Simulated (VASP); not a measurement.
A run of VASP 6.6.1 is set up as follows.

File INCAR:

```
ALGO = Normal
DIPOL = 0.5 0.5 0.500
EDIFF = 1E-6
ENCUT = 520
GGA = PE
IDIPOL = 3
ISIF = 2
ISMEAR = 0
IVDW = 12
LASPH = True
LCHARG = False
LDIPOL = True
LREAL = False
LWAVE = False
NBANDS = 20
NELM = 100
PREC = Accurate
SIGMA = 0.05
```

Contents of KPOINTS:

```
k-points
0
Gamma
  9 9 1
```

The input POSCAR:

```
MoS2
1.0
    3.1546236326     -0.0000000029      0.0000000000
   -1.5773118138      2.7319842066      0.0000000000
    0.0000000000      0.0000000000     23.1355213657
S Mo
2 1
Direct
    0.6666666667      0.3333333333      0.4322357747
    0.6666666667      0.3333333333      0.5677642253
    0.3333333333      0.6666666667      0.4999991833
```

Potentials or basis: VASP PAW PBE potentials, release 64 (S, Mo_sv).

Launch:

```bash
$ cat potpaw_PBE.64/S/POTCAR potpaw_PBE.64/Mo_sv/POTCAR > POTCAR
$ mpirun -np 1 vasp_std > vasp.out
```

Question: Estimate the largest force.

Answer: 0.022 eV/Å.

Question: Predict the band gap on the k mesh.

Answer: 1.78 eV.

Question: Estimate the dispersion energy per atom.

Answer: -0.319 eV.

Forces on the atoms (eV/Å):
```
S    0.000  0.000  0.022
S    0.000  0.000 -0.022
Mo   0.000  0.000  0.000
```

Time and hardware: the PBE+D3(BJ) single point behind this (3 atoms in its input) needed 44 s of wall time on one MPI rank of AMD EPYC 9R45 (Zen 5). The host was shared with other jobs, which can slow a run.
